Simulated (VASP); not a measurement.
# Te2Mo: single point with PBE+D3(BJ)

The system is Te2Mo, a slab with vacuum.

```
Te Mo
1.0
     3.50388    0.00000    0.00000
    -1.75194    3.03445    0.00000
     0.00000    0.00000   24.76772
Te Mo
2 1
Direct
  0.33333 0.66667 0.18169
  0.33333 0.66667 0.32841
  0.66667 0.33333 0.25505
```

```yaml
Program: VASP 6.6.1
Task: single point
Functional: PBE
Dispersion: D3(BJ)
Potentials_or_basis: VASP PAW PBE potentials, release 64 (Te, Mo_sv)
Cutoff: 400 eV
k_mesh: 9 × 9 × 1
Occupations: gaussian, width 0.05 eV
Spin: no spin polarisation
Dipole_correction: yes
Further_INCAR_settings: ALGO = Normal; EDIFF = 1e-06; NBANDS = 20; NELMDL = -8
```

```yaml
Largest_force: 0.015 eV/Å
Band_gap_on_the_k_mesh: 1.19 eV
Dispersion_energy_per_atom: -0.401 eV
```

Forces in eV/Å, atoms in the order of the input:
```
Te   0.000  0.000 -0.015
Te   0.000  0.000  0.015
Mo   0.000  0.000  0.000
```

Levels at points of the mesh, in eV from the valence-band top:
```
           k point  band 11  band 12  band 13  band 14  band 15  band 16
(0.00, 0.00, 0.00)    -0.82    -0.82    -0.58     3.21     3.21     3.48
```

Run time: 63 s on 1 thread of Intel Xeon 8481C, on a shared host, peak memory 0.3 GiB.

Caveat: spin-orbit coupling is left out, which moves the levels of the heavy elements.
